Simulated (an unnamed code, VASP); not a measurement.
Lu in VASP and in the unnamed code

```
CELL_PARAMETERS angstrom
-1.94891 1.94891 1.94891
1.94891 -1.94891 1.94891
1.94891 1.94891 -1.94891
ATOMIC_POSITIONS crystal
Lu 0.00000 0.00000 0.00000
```

Alike in both runs: task single point; functional r2SCAN; k mesh 13 × 13 × 13; occupations fermi-dirac, width 0.1 eV; no spin polarisation.

|  | VASP | unnamed code |
| --- | --- | --- |
| version | VASP 6.6.1 | unnamed code |
| potentials or method | VASP PAW PBE potentials, release 64 (Lu) | plane waves (500 eV) with PAW, scalar-relativistic |
| plane-wave cutoff (eV) | 520 | 500 |
| valence electrons in the cell | 25 | 25 |

|  | VASP | unnamed code | unnamed code less VASP |
| --- | --- | --- | --- |
| pressure (GPa) | 0.2 | 0.0 | -0.23 |

VASP's potentials were made for PBE, not for r2SCAN. With one functional, cell and mesh, what is left measures potentials, basis and numerics.

Neither program's run includes spin-orbit coupling.

Run times:

- unnamed code: 11 s of wall time on 1 thread of an Intel Xeon Platinum 8259CL (Skylake/Cascade Lake), started by `dft run input.yaml --threads 1 --pin off --max-ram 3584MiB --backend cpu --events-out ev --progress --plain --runs-dir out`.

Each run was timed once on a shared host, so it is rough. A time includes anything else that the run computed. The unnamed code was a development build. These times show the scale of the cost.
